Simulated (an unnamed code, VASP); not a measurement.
**CF4 in VASP and in the unnamed code**

```xyz
10
Lattice="4.1699 -2.1112 -0.0342 4.1699 2.1112 -0.0342 -4.1544 0.0000 7.2204" Properties=species:S:1:pos:R:3 pbc="T T T"
C     1.0540    0.2769    5.3812
C     3.1313   -0.2769    1.7709
F     1.3579    1.0422    4.3441
F     0.7502    1.0422    6.4182
F     2.8274   -1.0422    2.8080
F     3.4351   -1.0422    0.7339
F     0.0173   -0.4870    5.0755
F     2.0908   -0.4870    5.6868
F     4.1680    0.4870    2.0766
F     2.0945    0.4870    1.4653
```

Alike in both runs: functional r2SCAN; dispersion D3(BJ); k mesh 6 × 6 × 4; occupations gaussian, width 0.02 eV; no spin polarisation.

The unnamed code relaxed the structure, and its values are those at the end. VASP's run is a single point on that final structure, the one shown.

```csv
,VASP,unnamed code
version,VASP 6.6.1,unnamed code
potentials or method,"VASP PAW PBE potentials, release 64 (C, F), cutoff 520 eV","scalar-relativistic, plane waves, PAW"
valence electrons in the cell,64,64
```

VASP gave:

```
gap on the k mesh at the Fermi level (eV) : 10.46
least direct gap on the mesh (eV)         : 10.52
pressure (GPa)                            : 2.0
rms of the force components (eV/Å)        : 0.300
```

Question: Which values does the unnamed code return?

Answer: gap on the k mesh at the Fermi level (eV): 10.47; least direct gap on the mesh (eV): 10.53; pressure (GPa): 0.0; rms of the force components (eV/Å): 0.002.

VASP's potentials were made for PBE, not for r2SCAN. One of these differences is far larger than is usual between the two programs; its cause wasn't traced. The unnamed code's warnings: dispersion damping borrowed.

Cost of the runs:

- unnamed code: 178 s of wall time on 2 threads of an Arm Neoverse V2, started by `dft run input.yaml --threads 2 --pin off --max-ram 5120MiB --backend cpu --events-out ev --progress --plain --runs-dir out`.

Each run was timed once on a shared host, so it is rough. The unnamed code's time covers its whole relaxation, of 13 steps. The unnamed code was a development build.
